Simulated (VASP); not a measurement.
The system is In2O3.

```xyz
10
Lattice="2.7581 1.5924 4.8637 -2.7581 1.5924 4.8637 0.0000 -3.1848 4.8637" Properties=species:S:1:pos:R:3 pbc="T T T"
In    0.0000    0.0000    9.3804
In    0.0000    0.0000   12.5062
In    0.0000    0.0000    5.2107
In    0.0000    0.0000    2.0848
O    -1.9403   -0.1760    6.0796
O     0.8178    1.7684    6.0796
O     1.1226   -1.5924    6.0796
O     1.9403    0.1760    8.5115
O    -1.1226    1.5924    8.5115
O    -0.8178   -1.7684    8.5115
```

* Program: VASP 6.6.1
* Task: relaxation of cell and atoms
* Functional: PBE
* Potentials or basis: VASP PAW PBE potentials, release 64 (In_d, O)
* Cutoff: 600 eV
* k mesh: 6 × 6 × 6
* Occupations: gaussian, width 0.1 eV
* Spin: no spin polarisation

At the start: pressure 5.8 GPa; volume 12.82 Å³/atom.

Where does the relaxation end?

Over 3 steps the energy falls by 7.9 meV/atom and the volume is 13.27 Å³/atom (+3.5 %); space group R-3c (No. 167, to 0.1 Å) before and after.

The path:
| step | energy change (eV) | largest force (eV/Å) | pressure (GPa) | volume (Å³) |
| --- | --- | --- | --- | --- |
| 1 | 0.0000 | 0.0720 | 5.79 | 128.17 |
| 2 | -0.0145 | 0.0647 | -4.58 | 136.95 |
| 3 | -0.0786 | 0.0042 | 0.00 | 132.66 |

Final structure:
```
In O
1.0
     2.79136    1.61159    4.91488
    -2.79136    1.61159    4.91488
     0.00000   -3.22319    4.91488
In O
4 6
Cartesian
  0.0000 0.0000 9.4773
  0.0000 0.0000 12.6397
  0.0000 0.0000 5.2674
  0.0000 0.0000 2.1049
  -1.9638 -0.1782 6.1436
  0.8276 1.7898 6.1436
  1.1362 -1.6116 6.1436
  1.9638 0.1782 8.6010
  -1.1362 1.6116 8.6010
  -0.8276 -1.7898 8.6010
```

Timing: the PBE cell relaxation behind this (10 atoms in its input) took 11 min on one MPI rank of AMD EPYC 9R45 (Zen 5). Launch command: `mpirun -np 1 vasp_std > vasp.out`. The host was shared with other jobs.
